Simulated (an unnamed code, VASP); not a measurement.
## Two plane-wave programs on Ti

```
Ti
1.0
    -1.64100    1.64100    1.68203
     1.64100   -1.64100    1.68203
     1.64100    1.64100   -1.68203
Ti
1
Cartesian
  0.0000 0.0000 0.0000
```

Change from the starting cell: strain +0.000 along x and y, +0.025 along z, atoms carried along.

Alike in both runs: task single point; functional r2SCAN; k mesh 20 × 20 × 20; occupations gaussian, width 0.15 eV; no spin polarisation.

```csv
,VASP,unnamed code
version,VASP 6.6.1,unnamed code
potentials or method,"VASP PAW PBE potentials, release 64 (Ti_sv)","scalar-relativistic, plane waves, PAW"
plane-wave cutoff (eV),520,500
valence electrons in the cell,12,12
```

|  | VASP | unnamed code | unnamed code less VASP |
| --- | --- | --- | --- |
| gap on the k mesh at the Fermi level (eV) | none | none | - |
| pressure (GPa) | -5.0 | -5.2 | -0.24 |
| traceless stress, the component that is largest in VASP (GPa) | 0.64 | 0.64 | -0.007 |

VASP's potentials were made for PBE, not for r2SCAN. A gap of «none» marks a metal or a gap that the smearing closes. The functional is the same, so the differences come from potentials, cutoffs and numerics.

Run times:

|  | VASP | unnamed code |
| --- | --- | --- |
| wall time | not given | 33 s |
| run on | 1 core | 1 thread |
| processor | AMD EPYC 7R43 (Zen 3) | Intel Xeon at 2.5 GHz (Skylake/Cascade Lake) |
| launch command | `mpirun -np 1 vasp_std > vasp.out` | `dft run input.yaml --threads 1 --pin off --max-ram 2560MiB --backend cpu --events-out ev --progress --plain --runs-dir out` |

Each time is that of a single run on a shared host, so it is rough. A time includes anything else that the run computed. The unnamed code was a development build. These times show the scale of the cost.
